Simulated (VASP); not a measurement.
**SiNiO3: single point with PBEsol**

The system is SiNiO3.

```
Si Ni O
1.0
     2.28217    3.95283    0.00000
    -2.28217    3.95283    0.00000
     0.00000   -2.63522    4.36288
Si Ni O
2 2 6
Direct
  0.15768 0.15768 0.47304
  0.84232 0.84232 0.52696
  0.35970 0.35970 0.07910
  0.64030 0.64030 0.92090
  0.56217 0.95547 0.72231
  0.20467 0.56217 0.72231
  0.95547 0.20467 0.72231
  0.43783 0.04453 0.27769
  0.79533 0.43783 0.27769
  0.04453 0.79533 0.27769
```

```yaml
Program: VASP 6.6.1
Task: single point
Functional: PBEsol
Potentials_or_basis: VASP PAW PBE potentials, release 64 (Si, Ni, O)
Cutoff: 520 eV
k_mesh: 6 × 6 × 6
Occupations: fermi-dirac, width 0.1 eV
Spin: no spin polarisation
Dipole_correction: no
k_mesh_for_the_DOS: 9 × 9 × 9
Occupations_for_the_DOS: tetrahedron
Further_INCAR_settings: ALGO = Normal; EDIFF = 1e-06
```

```
Valence electrons inside the program's atomic spheres : Si 1.60; Ni 9.29; O 5.18
```

Levels at points of the mesh, in eV from the Fermi level:
```csv
k point,band 30,band 31,band 32,band 33,band 34,band 35
"(0.00, 0.00, 0.00)",-0.69,-0.13,-0.13,0.28,0.28,4.21
```

Run time: 8.3 min on 1 thread of Oxide Virtual Turin-like Processor, on a shared host, peak memory 0.39 GiB.

Caveat: the run has no spin polarisation; semilocal functionals often make such compounds metallic where correlation or magnetic order opens a gap, which also shifts bond lengths. Spin polarisation is off, so any magnetic state and its effect on volume and gap are missing.
